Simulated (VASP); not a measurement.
## InSb (zincblende type): single point with PBEsol

InSb (zincblende type):

```
In Sb
1.0
     0.00000    2.80827    2.80827
     2.80827    0.00000    2.80827
     2.80827    2.80827    0.00000
In Sb
1 1
Cartesian
  0.0000 0.0000 0.0000
  1.4041 1.4041 1.4041
```

* Program: VASP 6.6.1
* Task: single point
* Functional: PBEsol
* Potentials or basis: VASP PAW PBE potentials, release 64 (In_d, Sb)
* Cutoff: 500 eV
* k mesh: 11 × 11 × 11
* Occupations: fermi-dirac, width 0.05 eV
* Spin: no spin polarisation
* Dipole correction: no
* Further INCAR settings: ALGO = Normal; EDIFF = 1e-06; NBANDS = 16

```json
{
 "Pressure": "55.1 GPa",
 "Band gap on the k mesh": "0.14 eV (least direct gap 2.22 eV)"
}
```

Levels at points of the mesh, in eV from the valence-band top:
```csv
k point,band 6,band 7,band 8,band 9,band 10,band 11,band 12,band 13
"(0.00, 0.00, 0.00)",-14.53,0.00,0.00,0.00,2.22,2.56,2.56,2.56
```

Wall time 33 s on 1 thread of Intel Xeon 8481C (shared host), peak memory 0.19 GiB.

Caveat: the cell stands under pressure; semilocal functionals underestimate gaps, and a narrow one can read as zero; the PAW data sets were made with another functional, which shifts forces and pressure a little; spin-orbit coupling is left out, which moves the levels of the heavy elements; an odd mesh through Γ misses points on the zone boundary, where band edges can lie.
